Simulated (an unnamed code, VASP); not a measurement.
# Si4O: VASP beside the unnamed code

```xyz
5
Lattice="3.8333 0.0000 0.0000 0.0000 3.8333 0.0000 0.0000 0.0000 21.2035" Properties=species:S:1:pos:R:3 pbc="T T T"
Si    0.0000    1.9167    4.0000
Si    0.0000    0.0000    5.3553
Si    1.9167    0.0000    6.7680
Si    1.9167    1.9167    8.1035
O     1.9167    2.8750   10.3035
```

Alike in both runs: task single point; functional PBE; dispersion D3(BJ); k mesh 7 × 7 × 1; occupations gaussian, width 0.05 eV; collinear spin.

|  | VASP | unnamed code |
| --- | --- | --- |
| version | VASP 6.6.1 | unnamed code |
| potentials or method | VASP PAW PBE potentials, release 64 (Si, O) | scalar-relativistic, plane waves, PAW |
| plane-wave cutoff (eV) | 520 | 420 |
| valence electrons in the cell | 22 | 22 |

```tsv
	VASP	unnamed code	unnamed code less VASP
gap on the k mesh at the Fermi level (eV)	none	none	-
rms of the force components (eV/Å)	1.121	1.132	+0.0107
net moment per atom (μB)	0.23	0.23	0.000
size of the moment on the site where the two differ most (μB)	0.94	1.10	+0.158
```

Site moments also hang on the region over which each program counts them. Atom by atom the forces differ by 0.011 eV/Å (rms over components). A gap of «none» marks a metal or a gap that the smearing closes.

Run times:

- unnamed code: 126 s of wall time on 1 thread of an Arm Neoverse N1, started by `dft run input.yaml --threads 1 --pin off --max-ram 3072MiB --backend cpu --events-out ev --progress --plain --runs-dir out`.

Each time is that of a single run on a host shared with other jobs, which can slow it. A time includes anything else that the run computed. The unnamed code was a development build.
